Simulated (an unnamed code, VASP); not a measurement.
## One calculation of Ir, two programs

```
Ir
1.0
     0.00000    1.90540    1.90540
     1.90540    0.00000    1.90540
     1.90540    1.90540    0.00000
Ir
1
Direct
  0.00000 0.00000 0.00000
```

Alike in both runs: functional LDA; k mesh 18 × 18 × 18; occupations gaussian, width 0.1 eV; no spin polarisation.

The unnamed code relaxed the structure, and its values are those at the end. VASP's run is a single point on that final structure, the one shown.

```csv
,VASP,unnamed code
version,VASP 6.6.1,unnamed code
potentials or method,"VASP PAW LDA potentials, release 64 (Ir_sv_GW)","scalar-relativistic, plane waves, PAW"
plane-wave cutoff (eV),560,420
valence electrons in the cell,17,17
```

|  | VASP | unnamed code | unnamed code less VASP |
| --- | --- | --- | --- |
| gap on the k mesh at the Fermi level (eV) | none | none | - |
| pressure (GPa) | -0.3 | 0.0 | +0.36 |

LDA's correlation is that of Perdew and Zunger in VASP and of Perdew and Wang (1992) in the unnamed code. A gap of «none» marks a metal or a gap that the smearing closes.

Spin-orbit coupling is off throughout.

How long it took:

- unnamed code: 13 s of wall time on 1 thread of an AMD EPYC 7R43 (Zen 3), started by `dft run input.yaml --threads 1 --pin off --max-ram 2048MiB --backend cpu --events-out ev --progress --plain --runs-dir out`.

Each run was timed once on a host shared with other jobs, which can slow it. The unnamed code's time covers its whole relaxation, of 5 steps. The unnamed code was a development build. These times show the scale of the cost.
